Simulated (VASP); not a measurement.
# LuC (Amm2) in VASP: single point with r2SCAN

Aim: the single point of LuC with r2SCAN.

Everything below comes from runs of VASP 6.6.1. Logs are shortened: lines on timing, memory, paths and dates and some standing lists are left out, and cuts for length are marked.

### 1 The cell of the first run

Symmetry: Amm2, No. 38, orthorhombic system. The conventional cell has a = 2.860 Å, b = 3.509 Å, c = 6.078 Å, α = 90.00°, β = 90.00°, γ = 90.00°. Lu (site symmetry mm2) has 6 C at 2.41 to 2.65 Å and 2 Lu at 2.86 Å within 3.2 Å. Within 3.2 Å of C (site symmetry mm2) lie 6 Lu at 2.41 to 2.65 Å and 2 C at 2.86 Å.

### 2 Single point, r2SCAN (atom 1 (Lu) moved 0.2 Å along y)

The input, POSCAR:

```
LuC
1.0
    3.5092748278      0.0000000000      0.0000000000
   -1.7546374139      3.0391211497      0.0000000000
    0.0000000000      0.0000000000      2.8600168872
Lu C
1 1
Direct
    0.0329042493      0.0658084986      0.0000000000
    0.6666666667      0.3333333333      0.5000000000
```

The input, INCAR.step1:

```
SYSTEM = LuC
PREC = Accurate ; ENCUT = 520
ISMEAR = 0 ; SIGMA = 0.05
LREAL = .FALSE. ; LASPH = .TRUE.
NELM = 80 ; NBANDS = 22
GGA = PE ; ALGO = Normal
EDIFF = 1E-4 ; LWAVE = .TRUE.
LCHARG = .FALSE.
```

The input, INCAR.step2:

```
SYSTEM = LuC
PREC = Accurate ; ENCUT = 520
EDIFF = 1E-7 ; ISMEAR = 0
SIGMA = 0.05 ; LREAL = .FALSE.
LASPH = .TRUE. ; NELM = 80
ALGO = Normal ; ISIF = 2
LWAVE = .FALSE. ; LCHARG = .TRUE.
METAGGA = R2SCAN ; LMIXTAU = .TRUE.
LELF = .TRUE. ; LVHAR = .TRUE.
NBANDS = 22 ; ISTART = 1
```

The input, KPOINTS:

```
regular mesh
0
G
  12 12 12
  0 0 0
```

Potentials or basis: VASP PAW PBE potentials, release 64 (Lu, C).

On the command line:

```console
$ cat potpaw_PBE.64/Lu/POTCAR potpaw_PBE.64/C/POTCAR > POTCAR
$ cp INCAR.step1 INCAR
$ mpirun -np 1 vasp_std > vasp.out
$ cp INCAR.step2 INCAR
$ mpirun -np 1 vasp_std > vasp.out
```

OUTCAR:

```text
SYSTEM = LuC
   PREC = Accurate
   ENCUT = 520
   EDIFF = 1E-7
   ISMEAR = 0
   LREAL = .FALSE.
   LASPH = .TRUE.
   NELM = 80
   ISIF = 2
   METAGGA = R2SCAN
   ISTART = 1

 ion  position               nearest neighbor table
   1  0.033  0.066  0.000-   2 2.41   2 2.41   2 2.41   2 2.41   2 2.65   2 2.65
   2  0.667  0.333  0.500-   1 2.41   1 2.41   1 2.41   1 2.41   1 2.65   1 2.65

  LATTYP: Found a hexagonal cell.
 ALAT       =     3.5092748278
 C/A-ratio  =     0.8149880039

  Lattice vectors:

 A1 = (   3.5092748278,   0.0000000000,   0.0000000000)
 A2 = (  -1.7546374139,   3.0391211497,   0.0000000000)
 A3 = (   0.0000000000,   0.0000000000,   2.8600168872)

Analysis of symmetry for initial positions (statically):
=====================================================================
 Subroutine PRICEL returns:
 Original cell was already a primitive cell.

 Routine SETGRP: Setting up the symmetry group for a
 hexagonal supercell.

 Subroutine GETGRP returns: Found  4 space group operations
 (whereof  4 operations were pure point group operations)
 out of a pool of 24 trial point group operations.

The static configuration has the point symmetry C_2v.

Analysis of symmetry for dynamics (positions and initial velocities):
=====================================================================
 Subroutine PRICEL returns:
 Original cell was already a primitive cell.

 Routine SETGRP: Setting up the symmetry group for a
 hexagonal supercell.

 Subroutine GETGRP returns: Found  4 space group operations
 (whereof  4 operations were pure point group operations)
 out of a pool of 24 trial point group operations.

The dynamic configuration has the point symmetry C_2v.

 Subroutine INISYM returns: Found  4 space group operations
 (whereof  4 operations are pure point group operations),
 and found     1 'primitive' translations

----------------------------------------------------------------------------------------

                                     Primitive cell

  volume of cell :      30.5024

  direct lattice vectors                    reciprocal lattice vectors
     3.509274828  0.000000000  0.000000000     0.284959158  0.164521247  0.000000000
    -1.754637414  3.039121150  0.000000000     0.000000000  0.329042493  0.000000000
     0.000000000  0.000000000  2.860016887     0.000000000  0.000000000  0.349648285

  length of vectors
     3.509274828  3.509274828  2.860016887     0.329042493  0.329042493  0.349648285

[... 78 lines left out ...]
   ENCUT  =  520.0 eV  38.22 Ry    6.18 a.u.   6.52  6.52  5.32*2*pi/ulx,y,z
   NELM   =     80;   NELMIN=  2; NELMDL=  0     # of ELM steps
   EDIFF  = 0.1E-06   stopping-criterion for ELM
   LREAL  =      F    real-space projection
   EDIFFG = 0.1E-05   stopping-criterion for IOM
   NSW    =      0    number of steps for IOM
   IBRION =     -1    ionic relax: 0-MD 1-quasi-New 2-CG
   NFREE  =      0    steps in history (QN), initial steepest desc. (CG)
   ISIF   =      2    stress and relaxation
   ISYM   =      2    0-nonsym 1-usesym 2-fastsym
   POTIM  = 0.5000    time-step for ionic-motion
   TEBEG  =    0.0;   TEEND  =   0.0 temperature during run
   PSTRESS=    0.0 pullay stress
   NELECT =      29.0000    total number of electrons
   NUPDOWN=      -1.0000    fix difference up-down
   EMIN   =  10.00;   EMAX   =-10.00  energy-range for DOS
   EFERMI =   0.00;   METHOD = LEGACY
   ISMEAR =     0;   SIGMA  =   0.05  broadening in eV -4-tet -1-fermi 0-gaus
   EFERMI_NEDOS =   21; number of points for ismear=-14 and -15
   IALGO  =     38    algorithm
   IMIX   =      4    mixing-type and parameters
     AMIX     =   0.40;   BMIX     =  1.00
     AMIX_MAG =   1.60;   BMIX_MAG =  1.00
  volume/ion in A,a.u.               =      15.25       102.92
  Fermi-wavevector in a.u.,A,eV,Ry     =   1.609766  3.042017 35.257424  2.591348
  Thomas-Fermi vector in A             =   2.705424
   LORBIT       =      0    0 simple, 1 ext, 2 COOP (PROOUT), +10 PAW based schemes
   METAGGA = R2SCAN    functional components
   LHFCALC =     F    Hartree Fock is set to
   AEXX    =    0.0000 exact exchange contribution
   IVDW    =     0    specifies the selected vdW correction
   LEPSILON=     F    determine dielectric tensor
   LRPA    =     F    only Hartree local field effects (RPA)
 non-spin polarized calculation
 Gauss-broadening in eV      SIGMA  =   0.05
  energy-cutoff  :      520.00
  volume of cell :       30.50
 maximum number of plane-waves:       857
 NGX is ok and might be reduce to    28
   NGX = 13   NGY = 13   NGZ = 11

 number of electron      29.0000001 magnetization

 Free energy of the ion-electron system (eV)
  ---------------------------------------------------
  ext. energy  EPLUGINS =         0.00000000
  ---------------------------------------------------
  free energy    TOTEN  =       -47.49553895 eV

  energy without entropy =      -47.49416356  energy(sigma->0) =      -47.49485126

 E-fermi :   2.8209     XC(G=0): -12.6713

 val. band max:        2.8165993122   @ k =  -0.3333   0.2500   0.2500
 cond. band min:       2.8218657416   @ k =   0.1667   0.1667   0.5000
 fundamental gap:      0.0052664294
 Fermi energy:         2.8208929536

 k-point     1 :       0.0000    0.0000    0.0000
  band No.  band energies     occupation
      1     -53.7906      2.00000
      2     -23.7243      2.00000
      3     -23.6760      2.00000
      4     -23.2437      2.00000
      5      -8.6034      2.00000
      6      -1.1758      2.00000
[... 589 lines left out ...]
     21      13.2654      0.00000
     22      16.5070      0.00000

 [... further k-points ...]

------------------------ aborting loop because EDIFF is reached ----------------------------------------

  FORCE on cell =-STRESS in cart. coord.  units (eV):
  Direction    XX          YY          ZZ          XY          YZ          ZX
  --------------------------------------------------------------------------------------
  -------------------------------------------------------------------------------------
  Total        0.7422304     -0.3228142      1.1048245      0.0000000      0.0000000      0.0000000
  in kB       38.9865995    -16.9562265     58.0323131      0.0000000      0.0000000      0.0000000
  external PRESSURE =      26.6875620 kB  Pullay stress =       0.0000000 kB

 VOLUME and BASIS-vectors are now :
 -----------------------------------------------------------------------------
  energy-cutoff  :      520.00
  volume of cell :       30.50
      direct lattice vectors                 reciprocal lattice vectors
     3.509274828  0.000000000  0.000000000     0.284959158  0.164521247  0.000000000
    -1.754637414  3.039121150  0.000000000     0.000000000  0.329042493  0.000000000
     0.000000000  0.000000000  2.860016887     0.000000000  0.000000000  0.349648285

 POSITION                                       TOTAL-FORCE (eV/Angst)
 -----------------------------------------------------------------------------------
      0.00000      0.20000      0.00000        -0.000000     -0.587473      0.000000
      1.75464      1.01304      1.43001         0.000000      0.587473      0.000000
 -----------------------------------------------------------------------------------
    total drift:                               -0.000000     -0.023735     -0.000000

  FREE ENERGIE OF THE ION-ELECTRON SYSTEM (eV)
  ---------------------------------------------------
  free  energy   TOTEN  =       -47.4955389534 eV

  energy  without entropy=      -47.4941635606  energy(sigma->0) =      -47.49485126
```

OUTCAR.step1:

```text
SYSTEM = LuC
   PREC = Accurate
   ENCUT = 520
   ISMEAR = 0
   LREAL = .FALSE.
   LASPH = .TRUE.
[... 823 lines left out ...]
      0.00000      0.20000      0.00000         0.000000     -0.507988      0.000000
      1.75464      1.01304      1.43001         0.000000      0.507988      0.000000
 -----------------------------------------------------------------------------------
    total drift:                                0.000001      0.001121      0.000000

  FREE ENERGIE OF THE ION-ELECTRON SYSTEM (eV)
  ---------------------------------------------------
  free  energy   TOTEN  =       -12.9424812049 eV

  energy  without entropy=      -12.9408422071  energy(sigma->0) =      -12.94166171
```

It took 5.5 min on 1 thread of Intel Xeon 6975P-C (Granite Rapids), shared host; peak memory 0.33 GiB.

What came out:

```yaml
Free_energy: -47.4955 eV
Pressure: 2.7 GPa
Largest_force: 0.587 eV/Å
Band_gap_on_the_k_mesh: zero (an odd number of electrons rules out a gap without spin polarisation)
```

Forces on the atoms (eV/Å):
```
Lu   0.000 -0.587  0.000
C    0.000  0.587  0.000
```

Stress tensor (GPa, compression positive):
```
 3.90  0.00  0.00
 0.00 -1.70  0.00
 0.00  0.00  5.80
```

Caveat: the cell differs from its parent crystal (atom 1 (Lu) moved 0.2 Å along y); the PAW data sets were made with another functional, which shifts forces and pressure a little; spin-orbit coupling is left out, which moves the levels of the heavy elements.
